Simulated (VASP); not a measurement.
Set up this calculation in VASP 6.6.1, as the native input.

* Task: single point
* Functional: r2SCAN
* Potentials or basis: VASP PAW PBE potentials, release 64 (La)
* Cutoff: 520 eV
* k mesh: 17 × 17 × 17
* Occupations: fermi-dirac, width 0.05 eV
* Spin: collinear spin
* Starting moments: [0.333] μB
* Dipole correction: no
* Further INCAR settings: ALGO = Normal; EDIFF = 1e-06; NBANDS = 16

The system is La.

```xyz
1
Lattice="-2.1236 2.1236 2.1236 2.1236 -2.1236 2.1236 2.1236 2.1236 -2.1236" Properties=species:S:1:pos:R:3 pbc="T T T"
La    0.0000    0.0000    0.0000
```

This isn't the form of La at room conditions, which is double hcp.

One way to write it, as run:

POSCAR

```
La
1.0
   -2.1235768607      2.1235768607      2.1235768607
    2.1235768607     -2.1235768607      2.1235768607
    2.1235768607      2.1235768607     -2.1235768607
La
1
Direct
    0.0000000000      0.0000000000      0.0000000000
```

INCAR.step1

```
PREC     = Accurate       # precision mode
ENCUT    = 520            # plane-wave cutoff, eV
ISMEAR   = -1             # smearing method
SIGMA    = 0.05           # smearing width, eV
LREAL    = False          # projectors in reciprocal space
LASPH    = True           # aspherical terms in the spheres
NELM     = 150            # most SCF steps
ISPIN    = 2              # spin polarisation
MAGMOM   = 0.333          # initial moments
LMAXMIX  = 6              # l up to which the mixer works
NBANDS   = 16             # bands
GGA      = PE             # functional
ALGO     = Normal         # electronic algorithm
EDIFF    = 1E-4           # SCF threshold, eV
LWAVE    = True           # write WAVECAR
LCHARG   = False          # write CHGCAR
```

INCAR.step2

```
PREC     = Accurate       # precision mode
ENCUT    = 520            # plane-wave cutoff, eV
EDIFF    = 1E-6           # SCF threshold, eV
ISMEAR   = -1             # smearing method
SIGMA    = 0.05           # smearing width, eV
LREAL    = False          # projectors in reciprocal space
LASPH    = True           # aspherical terms in the spheres
NELM     = 150            # most SCF steps
ALGO     = Normal         # electronic algorithm
ISIF     = 2              # what is computed and relaxed
LWAVE    = False          # write WAVECAR
LCHARG   = True           # write CHGCAR
ISPIN    = 2              # spin polarisation
MAGMOM   = 0.333          # initial moments
LORBIT   = 11             # projections on sites
LMAXMIX  = 6              # l up to which the mixer works
METAGGA  = R2SCAN         # meta-GGA
LMIXTAU  = True         
LELF     = True           # ELF
LVHAR    = True         
NBANDS   = 16             # bands
ISTART   = 1
```

KPOINTS

```
regular mesh
0
Gamma
  17 17 17
```

Potentials or basis: VASP PAW PBE potentials, release 64 (La).

Command:

```bash
$ cat potpaw_PBE.64/La/POTCAR > POTCAR
$ cp INCAR.step1 INCAR
$ mpirun -np 1 vasp_std > vasp.out
$ cp INCAR.step2 INCAR
$ mpirun -np 1 vasp_std > vasp.out
```

Results of the run:

```yaml
Pressure: 0.0 GPa
Net_moment: 0.54 μB per cell
Site_moments: La +0.25 μB
Valence_electrons_inside_the_program's_atomic_spheres: La 8.55
```

Caveat: the PAW data sets were made with another functional, which shifts forces and pressure a little.

It took 10 min on 1 thread of Intel(R) Xeon(R) Platinum 8488C (Sapphire Rapids), with other jobs on the host, peak memory 0.32 GiB.
